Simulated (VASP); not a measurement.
Write the native input for VASP 6.6.1 that does the following.

```
Task                   : single point
Functional             : BLYP
Potentials or basis    : VASP PAW PBE potentials, release 64 (Ba_sv)
Cutoff                 : 520 eV
k mesh                 : 14 × 14 × 14
Occupations            : fermi-dirac, width 0.1 eV
Spin                   : no spin polarisation
Dipole correction      : no
Further INCAR settings : ALGO = Normal; EDIFF = 1e-06; NBANDS = 11
```

The structure of Ba lies in POSCAR:

```
Ba
1.0
   -2.5514374119      2.5514374119      2.5514374119
    2.5514374119     -2.5514374119      2.5514374119
    2.5514374119      2.5514374119     -2.5514374119
Ba
1
Direct
    0.0000000000      0.0000000000      0.0000000000
```

One way to write it, as run:

INCAR

```
PREC     = Accurate       # precision mode
ENCUT    = 520            # plane-wave cutoff, eV
EDIFF    = 1E-6           # SCF threshold, eV
ISMEAR   = -1             # smearing method
SIGMA    = 0.1            # smearing width, eV
LREAL    = F              # projectors in reciprocal space
LASPH    = T              # aspherical terms in the spheres
NELM     = 60             # most SCF steps
ALGO     = Normal         # electronic algorithm
ISIF     = 2              # what is computed and relaxed
LWAVE    = F              # write WAVECAR
LCHARG   = F              # write CHGCAR
GGA      = B5             # functional
ALDAX    = 1.0          
AGGAX    = 1.0          
AGGAC    = 1.0          
ALDAC    = 0.0          
NBANDS   = 11             # bands
```

KPOINTS

```
regular mesh
0
Gamma
  14 14 14
```

Potentials or basis: VASP PAW PBE potentials, release 64 (Ba_sv).

The run is started by

```console
$ cat potpaw_PBE.64/Ba_sv/POTCAR > POTCAR
$ mpirun -np 1 vasp_std > vasp.out
```

Results of the run:

```json
{
  "Pressure": "0.1 GPa",
  "Band gap on the k mesh": "zero (bands 5 and 6 overlap by 0.90 eV)"
}
```

Caveat: the PAW data sets were made with another functional, which shifts forces and pressure a little; spin-orbit coupling is left out, which moves the levels of the heavy elements.

Wall time 80 s on 1 thread of Oxide Virtual Turin-like Processor (shared host), peak memory 0.21 GiB.
